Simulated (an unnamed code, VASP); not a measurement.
**One calculation of InP3, two programs**

File INCAR:

```
ALGO = Normal
EDIFF = 1E-6
ENCUT = 500
GGA = CA
GGA_COMPAT = False
ISIF = 2
ISMEAR = -5
LASPH = True
LCHARG = False
LREAL = False
LWAVE = False
NBANDS = 38
NELM = 120
PREC = Accurate
SIGMA = 0.15
```

Contents of KPOINTS:

```
k-points
0
Gamma
  9 9 9
```

Contents of POSCAR:

```
InP3
1.0
    3.6903573630      2.1306288169      3.2380850011
   -3.6903573630      2.1306288169      3.2380850011
    0.0000000000     -4.2612576339      3.2380850011
In P
2 6
Direct
    0.2746269996      0.2746269996      0.2746269996
    0.7253730004      0.7253730004      0.7253730004
    0.7922732135      0.2415343362      0.7955249311
    0.7955249311      0.7922732135      0.2415343362
    0.2415343362      0.7955249311      0.7922732135
    0.2044750689      0.7584656638      0.2077267865
    0.7584656638      0.2077267865      0.2044750689
    0.2077267865      0.2044750689      0.7584656638
```

Input for the unnamed code:

```yaml
crystal:
  lattice:
    - [3.690357363, 2.1306288169, 3.2380850011]
    - [-3.690357363, 2.1306288169, 3.2380850011]
    - [0.0, -4.2612576339, 3.2380850011]
  atoms:
    - { symbol: In, position: [0.2746269996, 0.2746269996, 0.2746269996] }
    - { symbol: In, position: [0.7253730004, 0.7253730004, 0.7253730004] }
    - { symbol: P, position: [0.7922732135, 0.2415343362, 0.7955249311] }
    - { symbol: P, position: [0.7955249311, 0.7922732135, 0.2415343362] }
    - { symbol: P, position: [0.2415343362, 0.7955249311, 0.7922732135] }
    - { symbol: P, position: [0.2044750689, 0.7584656638, 0.2077267865] }
    - { symbol: P, position: [0.7584656638, 0.2077267865, 0.2044750689] }
    - { symbol: P, position: [0.2077267865, 0.2044750689, 0.7584656638] }
basis:
  xc_grid: 3
kpoints:
  mp_grid: { grid: [9, 9, 9] }
hamiltonian:
  xc: lda
  pseudopotentials: { kind: paw, paw: { folder: soft_1 } }
scf:
  occupations: { method: tetrahedron }
output:
  forces: true
  eigenvalues: true
  stress: true
```

Alike in both runs: task single point; functional LDA; k mesh 9 × 9 × 9; occupations tetrahedron; no spin polarisation.

```csv
,VASP,unnamed code
version,VASP 6.6.1,unnamed code
potentials or method,"VASP PAW LDA potentials, release 64 (In_d, P)","scalar-relativistic, plane waves, PAW"
plane-wave cutoff (eV),500,420
valence electrons in the cell,56,56
```

VASP gave:

```
gap on the k mesh at the Fermi level (eV) : none
pressure (GPa)                            : -0.1
rms of the force components (eV/Å)        : 0.105
```

Question: Estimate the unnamed code's values.

Answer: gap on the k mesh at the Fermi level (eV): none; pressure (GPa): 0.0; rms of the force components (eV/Å): 0.105.

The unnamed code warns that its potentials were made for another functional, while VASP's fit it. LDA's correlation is that of Perdew and Zunger in VASP and of Perdew and Wang (1992) in the unnamed code. Atom by atom the forces differ by 0.023 eV/Å (rms over components). A gap of «none» marks a metal or a gap that the smearing closes. The unnamed code's warnings: band table not solved further, tetrahedron derivatives may miss energy slope.

Time and hardware:

|  | unnamed code | VASP |
| --- | --- | --- |
| wall time | 14 s | not given |
| run on | 4 threads | 1 core |
| processor | Arm Neoverse V1 | virtual AMD Turin |
| launch command | `dft run input.yaml --threads 4 --pin off --max-ram 8192MiB --backend cpu --events-out ev --progress --plain --runs-dir out` | `mpirun -np 1 vasp_std > vasp.out` |

Each run was timed once on a shared host, so it is rough. A time includes anything else that the run computed. The unnamed code was a development build. These times show the scale of the cost.
